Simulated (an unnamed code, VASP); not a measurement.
**Sn3Te2O in VASP and in the unnamed code**

```
CELL_PARAMETERS angstrom
5.84839 0.00000 0.00000
-2.92419 5.06485 0.00000
0.00000 0.00000 6.08126
ATOMIC_POSITIONS crystal
Sn 0.50000 0.00000 0.50000
Sn 0.00000 0.50000 0.50000
Sn 0.50000 0.50000 0.50000
Te 0.33333 0.66667 0.00000
Te 0.66667 0.33333 0.00000
O 0.00000 0.00000 0.50000
```

Alike in both runs: functional PBE; k mesh 3 × 3 × 4; occupations gaussian, width 0.1 eV; no spin polarisation.

The unnamed code relaxed the structure, and its values are those at the end. VASP's run is a single point on that final structure, the one shown.

```csv
,VASP,unnamed code
version,VASP 6.6.1,unnamed code
potentials or method,"VASP PAW PBE potentials, release 64 (Sn_d, Te, O)","scalar-relativistic, plane waves, PAW"
plane-wave cutoff (eV),520,420
valence electrons in the cell,60,80
```

|  | VASP | unnamed code | unnamed code less VASP |
| --- | --- | --- | --- |
| gap on the k mesh at the Fermi level (eV) | none | none | - |
| pressure (GPa) | -0.1 | 0.0 | +0.07 |

A gap of «none» marks a metal or a gap that the smearing closes. With one functional, cell and mesh, what is left measures potentials, basis and numerics. VASP's potentials hold 60 valence electrons a cell and the unnamed code's 80, so a difference there can come from the potentials and not from the codes.

The k mesh is coarse, so the values compare programs but aren't converged. Spin-orbit coupling is off throughout.

Time and hardware:

|  | VASP | unnamed code |
| --- | --- | --- |
| wall time | not given | 62 s |
| run on | 1 core | 1 thread |
| processor | Intel Xeon Platinum 8559C (Emerald Rapids) | Intel Xeon at 2.5 GHz (Skylake/Cascade Lake) |
| launch command | `mpirun -np 1 vasp_std > vasp.out` | `dft run input.yaml --threads 1 --pin off --max-ram 2560MiB --backend cpu --events-out ev --progress --plain --runs-dir out` |

Each time is that of a single run on a host shared with other jobs, which can slow it. The unnamed code's time covers its whole relaxation, of 5 steps. The unnamed code was a development build. These times show the scale of the cost.
